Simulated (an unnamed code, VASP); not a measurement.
# N in VASP and in the unnamed code

```
CELL_PARAMETERS angstrom
3.33868 0.00000 0.00000
-1.66934 2.89138 0.00000
0.00000 0.00000 6.12560
ATOMIC_POSITIONS crystal
N 0.33333 0.66667 0.25000
N 0.66667 0.33333 0.75000
```

Change from the starting cell: strain -0.080 along x and y, +0.040 along z, atoms carried along.

Alike in both runs: task single point; functional r2SCAN; k mesh 6 × 6 × 4; occupations gaussian, width 0.05 eV; collinear spin.

|  | VASP | unnamed code |
| --- | --- | --- |
| version | VASP 6.6.1 | unnamed code |
| potentials or method | VASP PAW PBE potentials, release 64 (N) | scalar-relativistic, plane waves, PAW |
| plane-wave cutoff (eV) | 520 | 500 |
| valence electrons in the cell | 10 | 10 |

VASP gave:

```
gap on the k mesh at the Fermi level (eV)                     : 3.38
least direct gap on the mesh (eV)                             : 3.38
pressure (GPa)                                                : 0.7
traceless stress, the component that is largest in VASP (GPa) : -0.50
net moment per atom (μB)                                      : 3.00
size of the moment on the site where the two differ most (μB) : 2.00
```

Problem. What did the unnamed code give for the same quantities?

Solution. gap on the k mesh at the Fermi level (eV): 3.38; least direct gap on the mesh (eV): 3.38; pressure (GPa): 0.8; traceless stress, the component that is largest in VASP (GPa): -0.50; net moment per atom (μB): 3.00; size of the moment on the site where the two differ most (μB): 2.87.

VASP's potentials were made for PBE, not for r2SCAN. Site moments also hang on the region over which each program counts them. The unnamed code's warnings: stability check not made.

Cost of the runs:

|  | VASP | unnamed code |
| --- | --- | --- |
| wall time | not given | 9.9 s |
| run on | 1 core | 1 thread |
| processor | Intel Xeon Platinum 8488C (Sapphire Rapids) | Arm Neoverse V1 |
| launch command | `mpirun -np 1 vasp_std > vasp.out` | `dft run input.yaml --threads 1 --pin off --max-ram 2560MiB --backend cpu --events-out ev --progress --plain --runs-dir out` |

Each time is that of a single run on a host shared with other jobs, which can slow it. A time includes anything else that the run computed. The unnamed code was a development build.
